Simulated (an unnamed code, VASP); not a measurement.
# SiC: VASP beside the unnamed code

The input POSCAR:

```
SiC
1.0
    0.0000000000      1.9369113167      2.7387926018
    1.9369113167      0.0000000000      2.7387926018
    1.9369113167      1.9369113167      0.0000000000
Si C
1 1
Direct
    0.0000000000      0.0000000000      0.0000000000
    0.7500000000      0.7500000000      0.7500000000
```

Contents of INCAR.step1:

```
SYSTEM = SiC
  PREC = Accurate
  ENCUT = 520
  ISMEAR = 0
  SIGMA = 0.05
  LREAL = .False.
  LASPH = .True.
  NELM = 100
  NBANDS = 11
  GGA = PE
  ALGO = Normal
  EDIFF = 1E-4
  LWAVE = .True.
  LCHARG = .False.
```

INCAR.step2

```
SYSTEM = SiC
  PREC = Accurate
  ENCUT = 520
  EDIFF = 1E-6
  ISMEAR = 0
  SIGMA = 0.05
  LREAL = .False.
  LASPH = .True.
  NELM = 100
  ALGO = Normal
  ISIF = 2
  LWAVE = .False.
  LCHARG = .False.
  METAGGA = R2SCAN
  LMIXTAU = .True.
  NBANDS = 11
  ISTART = 1
```

The input KPOINTS:

```
Automatic mesh
0
Gamma
  12 12 12
  0 0 0
```

Input for the unnamed code:

```yaml
crystal:
  lattice:
    - [0.0, 1.9369113167, 2.7387926018]
    - [1.9369113167, 0.0, 2.7387926018]
    - [1.9369113167, 1.9369113167, 0.0]
  atoms:
    - { symbol: Si, position: [0.0, 0.0, 0.0] }
    - { symbol: C, position: [0.75, 0.75, 0.75] }
basis:
  ecutwfc: 500
kpoints:
  mp_grid: { grid: [12, 12, 12] }
hamiltonian:
  xc: r2scan
scf:
  occupations: { method: gaussian, width: 0.05 }
output:
  forces: true
  stress: true
  eigenvalues: true
```

Alike in both runs: task single point; functional r2SCAN; k mesh 12 × 12 × 12; occupations gaussian, width 0.05 eV; no spin polarisation.

|  | VASP | unnamed code |
| --- | --- | --- |
| version | VASP 6.6.1 | unnamed code |
| potentials or method | VASP PAW PBE potentials, release 64 (Si, C) | scalar-relativistic, plane waves, PAW |
| plane-wave cutoff (eV) | 520 | 500 |
| valence electrons in the cell | 8 | 8 |

|  | VASP | unnamed code | unnamed code less VASP |
| --- | --- | --- | --- |
| gap on the k mesh at the Fermi level (eV) | none | none | - |
| pressure (GPa) | -1.6 | -1.6 | +0.07 |
| traceless stress, the component that is largest in VASP (GPa) | -101.03 | -100.72 | +0.308 |

VASP's potentials were made for PBE, not for r2SCAN. A gap of «none» marks a metal or a gap that the smearing closes.

Cost of the runs:

- unnamed code: 5.9 s of wall time on 1 thread of an Intel Xeon at 2.7 GHz, started by `dft run input.yaml --threads 1 --pin off --max-ram 2560MiB --backend cpu --events-out ev --progress --plain --runs-dir out`.

Each time is that of a single run on a shared host, so it is rough. A run may also have computed things that aren't shown. The unnamed code was a development build. These times show the scale of the cost.
